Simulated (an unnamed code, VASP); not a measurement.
**Two plane-wave programs on MgO**

```
CELL_PARAMETERS angstrom
0.00000 2.22809 2.10217
2.10217 0.00000 2.10217
2.10217 2.22809 0.00000
ATOMIC_POSITIONS crystal
Mg 0.00000 0.00000 0.00000
O 0.50000 0.50000 0.50000
```

Change from the starting cell: uniaxial_y strain +6.0%.

Alike in both runs: task single point; functional r2SCAN; k mesh 10 × 10 × 10; no spin polarisation.

```csv
,VASP,unnamed code
version,VASP 6.6.1,unnamed code
potentials or method,"VASP PAW PBE potentials, release 64 (Mg_sv, O)","plane waves, PAW"
plane-wave cutoff (eV),920,500
occupations,"gaussian, width 0.01 eV",fixed
valence electrons in the cell,16,16
```

|  | VASP | unnamed code | unnamed code less VASP |
| --- | --- | --- | --- |
| gap on the k mesh at the Fermi level (eV) | 5.04 | 5.02 | -0.018 |
| pressure (GPa) | -7.2 | -7.7 | -0.49 |
| traceless stress, the component that is largest in VASP (GPa) | -5.41 | -5.28 | +0.131 |

VASP's potentials were made for PBE, not for r2SCAN.

Cost of the runs:

- unnamed code: 0.79 s of wall time on 4 threads of an Intel Xeon 6975P-C (Granite Rapids), started by `dft run input.yaml --threads 4 --pin off --max-ram 5529MiB --backend cpu --events-out ev --progress --plain --runs-dir out`.

Each time is that of a single run on a host shared with other jobs, which can slow it. A run may also have computed things that aren't shown. The unnamed code was a development build. These times show the scale of the cost.
